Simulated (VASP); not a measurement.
# Pd (Pm-3m) in VASP: notebook

Pd is run at these levels: PBE; tasks: electric field gradients.

All numbers are computed with VASP 6.6.1; they aren't measurements. Logs are shortened: lines on timing, memory, paths and dates and some standing lists are left out, and cuts for length are marked.

### Step 1. The cell of the first run

It takes space group Pm-3m (No. 221, cubic). The conventional cell has a = 2.578 Å, b = 2.578 Å, c = 2.578 Å, α = 90.00°, β = 90.00°, γ = 90.00°. Pd (site symmetry m-3m) has 6 Pd at 2.58 Å within 3.4 Å.

This isn't the form of Pd at room conditions, which is fcc.

### Step 2. Electric field gradients, PBE (17.13 Å³/atom)

File INCAR:

```
PREC = Accurate ; ENCUT = 400
EDIFF = 1E-8 ; ISMEAR = -1
SIGMA = 0.03 ; LREAL = F
LASPH = T ; NELM = 120
ALGO = Normal ; ISIF = 2
LWAVE = F ; LCHARG = F
GGA = PE ; LEFG = T
NBANDS = 11 ; GGA_COMPAT = F
```

File KPOINTS:

```
Automatic mesh
0
Gamma
  13 13 13
```

File POSCAR:

```
Pd
1.0
    2.5776070080      0.0000000000      0.0000000000
    0.0000000000      2.5776070080      0.0000000000
    0.0000000000      0.0000000000      2.5776070080
Pd
1
Direct
    0.0000000000      0.0000000000      0.0000000000
```

Potentials or basis: VASP PAW PBE potentials, release 64 (Pd).

Command:

```
cat potpaw_PBE.64/Pd/POTCAR > POTCAR
mpirun -np 1 vasp_std > vasp.out
```

OUTCAR:

```text
PREC = Accurate
   ENCUT = 400
   EDIFF = 1E-8
   ISMEAR = -1
   LREAL = F
   LASPH = T
   NELM = 120
   ISIF = 2
   GGA = PE

 ion  position               nearest neighbor table
   1  0.000  0.000  0.000-

  LATTYP: Found a simple cubic cell.
 ALAT       =     2.5776070080

  Lattice vectors:

 A1 = (   2.5776070080,   0.0000000000,   0.0000000000)
 A2 = (   0.0000000000,   2.5776070080,   0.0000000000)
 A3 = (   0.0000000000,   0.0000000000,   2.5776070080)

Analysis of symmetry for initial positions (statically):
=====================================================================
 Subroutine PRICEL returns:
 Original cell was already a primitive cell.

 Routine SETGRP: Setting up the symmetry group for a
 simple cubic supercell.

 Subroutine GETGRP returns: Found 48 space group operations
 (whereof 48 operations were pure point group operations)
 out of a pool of 48 trial point group operations.

The static configuration has the point symmetry O_h .

Analysis of symmetry for dynamics (positions and initial velocities):
=====================================================================
 Subroutine PRICEL returns:
 Original cell was already a primitive cell.

 Routine SETGRP: Setting up the symmetry group for a
 simple cubic supercell.

 Subroutine GETGRP returns: Found 48 space group operations
 (whereof 48 operations were pure point group operations)
 out of a pool of 48 trial point group operations.

The dynamic configuration has the point symmetry O_h .

 Subroutine INISYM returns: Found 48 space group operations
 (whereof 48 operations are pure point group operations),
 and found     1 'primitive' translations

----------------------------------------------------------------------------------------

                                     Primitive cell

  volume of cell :      17.1258

  direct lattice vectors                    reciprocal lattice vectors
     2.577607008  0.000000000  0.000000000     0.387956735  0.000000000  0.000000000
     0.000000000  2.577607008  0.000000000     0.000000000  0.387956735  0.000000000
     0.000000000  0.000000000  2.577607008     0.000000000  0.000000000  0.387956735

  length of vectors
[... 117 lines left out ...]

 number of electron      10.0000000 magnetization

 number of electron       9.9999998 magnetization

 Free energy of the ion-electron system (eV)
  ---------------------------------------------------
  ext. energy  EPLUGINS =         0.00000000
  ---------------------------------------------------
  free energy    TOTEN  =        -4.70648311 eV

  energy without entropy =       -4.70231137  energy(sigma->0) =       -4.70439724

 E-fermi :   7.7414     XC(G=0): -12.1417

 val. band max:        7.7222959174   @ k =   0.3846   0.0769   0.0769
 cond. band min:       7.7510388101   @ k =   0.0000   0.0000   0.0000
 fundamental gap:      0.0287428928
 Fermi energy:         7.7414437510

 k-point     1 :       0.0000    0.0000    0.0000
  band No.  band energies     occupation
      1       1.5492      2.00000
      2       2.9997      2.00000
      3       2.9997      2.00000
      4       7.7510      0.84143
      5       7.7510      0.84143
      6       7.7510      0.84142
      7      24.4741      0.00000
      8      24.4741      0.00000
      9      24.4741      0.00000
     10      31.0016      0.00000
     11      31.0021      0.00000
[... 309 lines left out ...]
 k-point    24 :       0.3846    0.3077    0.0000
  band No.  band energies     occupation
      1       3.6310      2.00000
      2       3.9016      2.00000
      3       6.4926      2.00000
      4       6.5289      2.00000
      5       6.8344      2.00000
      6       9.4225      0.00000
      7      15.5472      0.00000
      8      20.7852      0.00000
      9      25.2603      0.00000
     10      30.1909      0.00000
     11      32.5089      0.00000

 [... further k-points ...]
[... 5 lines left out ...]
  --------------------------------------------------------------------------------------
  -------------------------------------------------------------------------------------
  Total        0.5043541      0.5043541      0.5043541      0.0000000      0.0000000      0.0000000
  in kB       47.1841404     47.1841404     47.1841404      0.0000000      0.0000000      0.0000000
  external PRESSURE =      47.1841404 kB  Pullay stress =       0.0000000 kB

 VOLUME and BASIS-vectors are now :
 -----------------------------------------------------------------------------
  energy-cutoff  :      400.00
  volume of cell :       17.13
      direct lattice vectors                 reciprocal lattice vectors
     2.577607008  0.000000000  0.000000000     0.387956735  0.000000000  0.000000000
     0.000000000  2.577607008  0.000000000     0.000000000  0.387956735  0.000000000
     0.000000000  0.000000000  2.577607008     0.000000000  0.000000000  0.387956735

 POSITION                                       TOTAL-FORCE (eV/Angst)
 -----------------------------------------------------------------------------------
      0.00000      0.00000      0.00000         0.000000      0.000000      0.000000
 -----------------------------------------------------------------------------------
    total drift:                                0.000000      0.000000      0.000000

  FREE ENERGIE OF THE ION-ELECTRON SYSTEM (eV)
  ---------------------------------------------------
  free  energy   TOTEN  =        -4.7064831062 eV

  energy  without entropy=       -4.7023113665  energy(sigma->0) =       -4.70439724

 Electric field gradients (V/A^2)
---------------------------------------------------------------------
 ion       V_xx      V_yy      V_zz      V_xy      V_xz      V_yz
---------------------------------------------------------------------
   1      -0.000    -0.000     0.000     0.000     0.000    -0.000
---------------------------------------------------------------------

 Electric field gradients after diagonalization (V/A^2)
 (convention: |V_zz| > |V_xx| > |V_yy|)
----------------------------------------------------------------------
 ion       V_xx      V_yy      V_zz     asymmetry (V_yy - V_xx)/ V_zz
----------------------------------------------------------------------
   1      -0.000    -0.000     0.000       0.187
----------------------------------------------------------------------

           NMR quadrupolar parameters

 Cq : quadrupolar parameter    Cq=e*Q*V_zz/h
 eta: asymmetry parameters     (V_yy - V_xx)/ V_zz
 Q  : nuclear electric quadrupole moment in mb (millibarn)
----------------------------------------------------------------------
 ion       Cq(MHz)       eta       Q (mb)
----------------------------------------------------------------------
   1       0.000       0.187       1.000
----------------------------------------------------------------------
```

It took 12 s on 1 thread of Intel Xeon Platinum 8259CL at 2.50GHz (Skylake/Cascade Lake), shared host; peak memory 0.12 GiB.

Results:

- Free energy: -4.7065 eV
- Pressure: 4.7 GPa
- Band gap on the k mesh: zero (bands 5 and 6 overlap by 1.78 eV)
- Largest electric field gradient by atom: zero within the noise of the run

Caveat: the cell stands under pressure.

### Step 3. Electric field gradients, PBE (18.55 Å³/atom)

This run uses another cell than the first one, of 18.55 Å³/atom.

File INCAR:

```
SYSTEM = Pd
PREC = Accurate
ENCUT = 400
EDIFF = 1E-8
ISMEAR = -1
SIGMA = 0.03
LREAL = .False.
LASPH = .True.
NELM = 120
ALGO = Normal
ISIF = 2
LWAVE = .False.
LCHARG = .False.
GGA = PE
LEFG = .True.
NBANDS = 11
GGA_COMPAT = .False.
```

File KPOINTS:

```
regular mesh
0
Gamma
  13 13 13
  0 0 0
```

File POSCAR:

```
Pd
1.0
    2.6473055650      0.0000000000      0.0000000000
    0.0000000000      2.6473055650      0.0000000000
    0.0000000000      0.0000000000      2.6473055650
Pd
1
Direct
    0.0000000000      0.0000000000      0.0000000000
```

Potentials or basis: VASP PAW PBE potentials, release 64 (Pd).

Command:

```
cat potpaw_PBE.64/Pd/POTCAR > POTCAR
mpirun -np 1 vasp_std > vasp.out
```

OUTCAR:

```text
SYSTEM = Pd
   PREC = Accurate
   ENCUT = 400
   EDIFF = 1E-8
   ISMEAR = -1
   LREAL = .False.
   LASPH = .True.
   NELM = 120
   ISIF = 2
   GGA = PE

 ion  position               nearest neighbor table
   1  0.000  0.000  0.000-

  LATTYP: Found a simple cubic cell.
 ALAT       =     2.6473055650

  Lattice vectors:

 A1 = (   2.6473055650,   0.0000000000,   0.0000000000)
 A2 = (   0.0000000000,   2.6473055650,   0.0000000000)
 A3 = (   0.0000000000,   0.0000000000,   2.6473055650)

[... 540 lines left out ...]
    total drift:                               -0.000000      0.000000      0.000000

  FREE ENERGIE OF THE ION-ELECTRON SYSTEM (eV)
  ---------------------------------------------------
  free  energy   TOTEN  =        -4.7059533365 eV

  energy  without entropy=       -4.7011820227  energy(sigma->0) =       -4.70356768

 Electric field gradients (V/A^2)
---------------------------------------------------------------------
 ion       V_xx      V_yy      V_zz      V_xy      V_xz      V_yz
---------------------------------------------------------------------
   1      -0.000     0.000    -0.000    -0.000    -0.000    -0.000
---------------------------------------------------------------------

 Electric field gradients after diagonalization (V/A^2)
 (convention: |V_zz| > |V_xx| > |V_yy|)
----------------------------------------------------------------------
 ion       V_xx      V_yy      V_zz     asymmetry (V_yy - V_xx)/ V_zz
----------------------------------------------------------------------
   1      -0.000     0.000    -0.000      -0.328
----------------------------------------------------------------------

           NMR quadrupolar parameters

 Cq : quadrupolar parameter    Cq=e*Q*V_zz/h
 eta: asymmetry parameters     (V_yy - V_xx)/ V_zz
 Q  : nuclear electric quadrupole moment in mb (millibarn)
----------------------------------------------------------------------
 ion       Cq(MHz)       eta       Q (mb)
----------------------------------------------------------------------
   1      -0.000      -0.328       1.000
----------------------------------------------------------------------
```

It took 10 s on 1 thread of Intel Xeon Platinum 8259CL at 2.50GHz (Skylake/Cascade Lake), shared host; peak memory 0.12 GiB.

What came out:

* Free energy: -4.7060 eV
* Pressure: -4.9 GPa
* Band gap on the k mesh: zero (bands 5 and 6 overlap by 1.55 eV)
* Largest electric field gradient by atom: zero within the noise of the run

Levels at points of the mesh, in eV from the Fermi level:
```
           k point  band 1  band 2  band 3  band 4  band 5  band 6  band 7  band 8  band 9  band 10
(0.00, 0.00, 0.00)   -5.65   -4.21   -4.21    0.00    0.00    0.00   16.16   16.16   16.16    22.23
```

Caveat: the cell stands under tension.
